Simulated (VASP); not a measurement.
# Rh (I4/mmm) in VASP: a series of runs

The runs below take Rh through single point, with r2SCAN.

Program: VASP 6.6.1. These are calculated values, not measurements. Logs are shortened: lines on timing, memory, paths and dates and some standing lists are left out, and cuts for length are marked.

## 1. The cell of the first run

It takes space group I4/mmm (No. 139, tetragonal). The conventional cell has a = 2.919 Å, b = 2.919 Å, c = 3.220 Å, α = 90.00°, β = 90.00°, γ = 90.00°. Within 3.5 Å of Rh (site symmetry 4/mmm) lie 14 Rh at 2.62 to 3.22 Å.

## 2. Single point, r2SCAN

POSCAR reads:

```
Rh
1.0
    0.0000000000      2.0640059093      1.6099246092
    2.0640059093      0.0000000000      1.6099246092
    2.0640059093      2.0640059093      0.0000000000
Rh
1
Direct
    0.0000000000      0.0000000000      0.0000000000
```

INCAR.step1 reads:

```
SYSTEM = Rh
ALGO = Normal
EDIFF = 1E-4
ENCUT = 520
GGA = PE
ISMEAR = 0
LASPH = .True.
LCHARG = .False.
LREAL = .False.
LWAVE = .True.
NBANDS = 14
NELM = 60
PREC = Accurate
SIGMA = 0.15
```

INCAR.step2 reads:

```
SYSTEM = Rh
ALGO = Normal
EDIFF = 1E-7
ENCUT = 520
ISIF = 2
ISMEAR = 0
ISTART = 1
LASPH = .True.
LCHARG = .True.
LELF = .True.
LMIXTAU = .True.
LREAL = .False.
LVHAR = .True.
LWAVE = .False.
METAGGA = R2SCAN
NBANDS = 14
NELM = 60
PREC = Accurate
SIGMA = 0.15
```

KPOINTS reads:

```
k-points
0
Gamma
  30 30 30
  0 0 0
```

Potentials or basis: VASP PAW PBE potentials, release 64 (Rh_pv).

On the command line:

```sh
> cat potpaw_PBE.64/Rh_pv/POTCAR > POTCAR
> cp INCAR.step1 INCAR
> mpirun -np 1 vasp_std > vasp.out
> cp INCAR.step2 INCAR
> mpirun -np 1 vasp_std > vasp.out
```

OUTCAR:

```text
SYSTEM = Rh
   EDIFF = 1E-7
   ENCUT = 520
   ISIF = 2
   ISMEAR = 0
   ISTART = 1
   LASPH = .True.
   LREAL = .False.
   METAGGA = R2SCAN
   NELM = 60
   PREC = Accurate

 ion  position               nearest neighbor table
   1  0.000  0.000  0.000-

  LATTYP: Found a body centered tetragonal cell.
 ALAT       =     2.9189451498
 C/A-ratio  =     1.1030865786

  Lattice vectors:

 A1 = (   0.0000000000,  -2.0640059093,  -1.6099246092)
 A2 = (   0.0000000000,   2.0640059093,  -1.6099246092)
 A3 = (   2.0640059093,   0.0000000000,   1.6099246092)

Analysis of symmetry for initial positions (statically):
=====================================================================
 Subroutine PRICEL returns:
 Original cell was already a primitive cell.

 Routine SETGRP: Setting up the symmetry group for a
 body centered tetragonal supercell.

 Subroutine GETGRP returns: Found 16 space group operations
 (whereof 16 operations were pure point group operations)
 out of a pool of 16 trial point group operations.

The static configuration has the point symmetry D_4h.

Analysis of symmetry for dynamics (positions and initial velocities):
=====================================================================
 Subroutine PRICEL returns:
 Original cell was already a primitive cell.

 Routine SETGRP: Setting up the symmetry group for a
 body centered tetragonal supercell.

 Subroutine GETGRP returns: Found 16 space group operations
 (whereof 16 operations were pure point group operations)
 out of a pool of 16 trial point group operations.

The dynamic configuration has the point symmetry D_4h.

 Subroutine INISYM returns: Found 16 space group operations
 (whereof 16 operations are pure point group operations),
 and found     1 'primitive' translations

----------------------------------------------------------------------------------------

                                     Primitive cell

  volume of cell :      13.7169

  direct lattice vectors                    reciprocal lattice vectors
     0.000000000  2.064005909  1.609924609    -0.242247368  0.242247368  0.310573549
     2.064005909  0.000000000  1.609924609     0.242247368 -0.242247368  0.310573549
     2.064005909  2.064005909  0.000000000     0.242247368  0.242247368 -0.310573549

  length of vectors
     2.617628247  2.617628247  2.918945150     0.462410537  0.462410537  0.462410537

  position of ions in fractional coordinates (direct lattice)
     0.000000000  0.000000000  0.000000000

[... 77 lines left out ...]
   EDIFFG = 0.1E-05   stopping-criterion for IOM
   NSW    =      0    number of steps for IOM
   IBRION =     -1    ionic relax: 0-MD 1-quasi-New 2-CG
   NFREE  =      0    steps in history (QN), initial steepest desc. (CG)
   ISIF   =      2    stress and relaxation
   ISYM   =      2    0-nonsym 1-usesym 2-fastsym
   POTIM  = 0.5000    time-step for ionic-motion
   TEBEG  =    0.0;   TEEND  =   0.0 temperature during run
   PSTRESS=    0.0 pullay stress
   NELECT =      15.0000    total number of electrons
   NUPDOWN=      -1.0000    fix difference up-down
   EMIN   =  10.00;   EMAX   =-10.00  energy-range for DOS
   EFERMI =   0.00;   METHOD = LEGACY
   ISMEAR =     0;   SIGMA  =   0.15  broadening in eV -4-tet -1-fermi 0-gaus
   EFERMI_NEDOS =   21; number of points for ismear=-14 and -15
   IALGO  =     38    algorithm
   IMIX   =      4    mixing-type and parameters
     AMIX     =   0.40;   BMIX     =  1.00
     AMIX_MAG =   1.60;   BMIX_MAG =  1.00
  volume/ion in A,a.u.               =      13.72        92.57
  Fermi-wavevector in a.u.,A,eV,Ry     =   1.686629  3.187266 38.704709  2.844716
  Thomas-Fermi vector in A             =   2.769259
   LORBIT       =      0    0 simple, 1 ext, 2 COOP (PROOUT), +10 PAW based schemes
   METAGGA = R2SCAN    functional components
   LHFCALC =     F    Hartree Fock is set to
   AEXX    =    0.0000 exact exchange contribution
   IVDW    =     0    specifies the selected vdW correction
   LEPSILON=     F    determine dielectric tensor
   LRPA    =     F    only Hartree local field effects (RPA)
 non-spin polarized calculation
 Gauss-broadening in eV      SIGMA  =   0.15
  energy-cutoff  :      520.00
  volume of cell :       13.72
 maximum number of plane-waves:       394
   NGX =  9   NGY =  9   NGZ = 11

 number of electron      15.0000001 magnetization

 Free energy of the ion-electron system (eV)
  ---------------------------------------------------
  ext. energy  EPLUGINS =         0.00000000
  ---------------------------------------------------
  free energy    TOTEN  =       -23.84938532 eV

  energy without entropy =      -23.82819038  energy(sigma->0) =      -23.83878785

 E-fermi :  11.6391     XC(G=0): -15.1904

 val. band max:       11.6376879580   @ k =  -0.4667   0.0667   0.4667
 cond. band min:      11.6396601353   @ k =   0.5000   0.0333   0.4333
 fundamental gap:      0.0019721773
 Fermi energy:        11.6390797993

 k-point     1 :       0.0000    0.0000    0.0000
  band No.  band energies     occupation
      1     -35.9218      2.00000
      2     -35.9218      2.00000
      3     -35.8099      2.00000
      4       3.6056      2.00000
      5       8.3188      2.00000
      6       8.3188      2.00000
      7       9.0760      2.00000
      8      10.4114      2.00000
      9      11.4571      1.91380
     10      29.4307      0.00000
     11      29.7416      0.00000
     12      31.7978      0.00000
     13      31.7978      0.00000
     14      41.1592      0.00000
[... 377 lines left out ...]
      1     -36.3218      2.00000
      2     -36.0584      2.00000
      3     -35.8611      2.00000
      4       5.6362      2.00000
      5       7.9002      2.00000
      6       8.7634      2.00000
      7      10.2066      2.00000
      8      10.8608      2.00000
      9      11.2073      1.99995
     10      27.8980      0.00000
     11      29.4305      0.00000
     12      29.7947      0.00000
     13      35.0254      0.00000
     14      37.8598      0.00000

 [... further k-points ...]
[... 5 lines left out ...]
  --------------------------------------------------------------------------------------
  -------------------------------------------------------------------------------------
  Total       -0.0873496     -0.0873496      2.0715063      0.0000000      0.0000000     -0.0000000
  in kB      -10.2026780    -10.2026780    241.9576966      0.0000000      0.0000000     -0.0000000
  external PRESSURE =      73.8507802 kB  Pullay stress =       0.0000000 kB

 VOLUME and BASIS-vectors are now :
 -----------------------------------------------------------------------------
  energy-cutoff  :      520.00
  volume of cell :       13.72
      direct lattice vectors                 reciprocal lattice vectors
     0.000000000  2.064005909  1.609924609    -0.242247368  0.242247368  0.310573549
     2.064005909  0.000000000  1.609924609     0.242247368 -0.242247368  0.310573549
     2.064005909  2.064005909  0.000000000     0.242247368  0.242247368 -0.310573549

 POSITION                                       TOTAL-FORCE (eV/Angst)
 -----------------------------------------------------------------------------------
      0.00000      0.00000      0.00000         0.000000     -0.000000      0.000000
 -----------------------------------------------------------------------------------
    total drift:                               -0.000000     -0.000000     -0.000000

  FREE ENERGIE OF THE ION-ELECTRON SYSTEM (eV)
  ---------------------------------------------------
  free  energy   TOTEN  =       -23.8493853191 eV

  energy  without entropy=      -23.8281903837  energy(sigma->0) =      -23.83878785
```

OUTCAR.step1:

```text
SYSTEM = Rh
   EDIFF = 1E-4
   ENCUT = 520
   GGA = PE
   ISMEAR = 0
   LASPH = .True.
[... 626 lines left out ...]
 -----------------------------------------------------------------------------------
      0.00000      0.00000      0.00000         0.000000      0.000000     -0.000000
 -----------------------------------------------------------------------------------
    total drift:                               -0.000000     -0.000000     -0.000000

  FREE ENERGIE OF THE ION-ELECTRON SYSTEM (eV)
  ---------------------------------------------------
  free  energy   TOTEN  =        -6.9654894930 eV

  energy  without entropy=       -6.9423797371  energy(sigma->0) =       -6.95393462
```

Wall time 31 min (1 thread of Oxide Virtual Turin-like, shared host); peak memory 0.41 GiB.

Results:

| Property | Result |
| --- | --- |
| Free energy | -23.8494 eV |
| Pressure | 7.4 GPa |
| Band gap on the k mesh | zero (an odd number of electrons rules out a gap without spin polarisation) |

Caveat: the stress differs along the axes, from -1 to 24 GPa; the PAW data sets were made with another functional, which shifts forces and pressure a little.

## 3. Single point, r2SCAN

POSCAR reads:

```
Rh
1.0
    0.0000000000      1.7408500052      2.2631050068
    1.7408500052      0.0000000000      2.2631050068
    1.7408500052      1.7408500052      0.0000000000
Rh
1
Direct
    0.0000000000      0.0000000000      0.0000000000
```

INCAR.step1 reads:

```
SYSTEM = Rh
ALGO = Normal
EDIFF = 1E-4
ENCUT = 520
GGA = PE
ISMEAR = 0
LASPH = .TRUE.
LCHARG = .FALSE.
LREAL = .FALSE.
LWAVE = .TRUE.
NBANDS = 14
NELM = 60
PREC = Accurate
SIGMA = 0.15
```

INCAR.step2 reads:

```
SYSTEM = Rh
ALGO = Normal
EDIFF = 1E-7
ENCUT = 520
ISIF = 2
ISMEAR = 0
ISTART = 1
LASPH = .TRUE.
LCHARG = .TRUE.
LELF = .TRUE.
LMIXTAU = .TRUE.
LREAL = .FALSE.
LVHAR = .TRUE.
LWAVE = .FALSE.
METAGGA = R2SCAN
NBANDS = 14
NELM = 60
PREC = Accurate
SIGMA = 0.15
```

KPOINTS reads:

```
k-points
0
G
  30 30 30
  0 0 0
```

Potentials or basis: VASP PAW PBE potentials, release 64 (Rh_pv).

On the command line:

```sh
> cat potpaw_PBE.64/Rh_pv/POTCAR > POTCAR
> cp INCAR.step1 INCAR
> mpirun -np 1 vasp_std > vasp.out
> cp INCAR.step2 INCAR
> mpirun -np 1 vasp_std > vasp.out
```

Run time: 37 min. Hardware: 1 thread of Oxide Virtual Turin-like, shared host; peak memory 0.41 GiB.

It converged, with:

```
Free energy            : -23.6898 eV
Pressure               : 14.1 GPa
Band gap on the k mesh : zero (an odd number of electrons rules out a gap without spin polarisation)
```

Stress tensor (GPa, compression positive):
```
 32.11   0.00   0.00
  0.00  32.11   0.00
  0.00   0.00 -21.96
```

Levels at points of the mesh, in eV from the Fermi level:
```
           k point  band 3  band 4  band 5  band 6  band 7  band 8  band 9  band 10  band 11  band 12
(0.00, 0.00, 0.00)  -47.60   -8.10   -5.15   -3.19   -1.68   -1.68    0.61    17.71    17.90    17.95
(0.50, 0.00, 0.00)  -47.56   -6.25   -4.50   -1.90    0.31    0.94    1.18     9.68    14.75    17.71
(0.50, 0.50, 0.00)  -47.70   -6.46   -6.36    0.37    0.90    0.90    1.06     8.34    17.71    17.74
(0.50, 0.00, 0.50)  -47.78   -6.76   -5.72   -0.59    0.14    2.67    5.77    11.93    14.36    15.51
```

Caveat: the stress differs along the axes, from -22 to 32 GPa; the PAW data sets were made with another functional, which shifts forces and pressure a little.
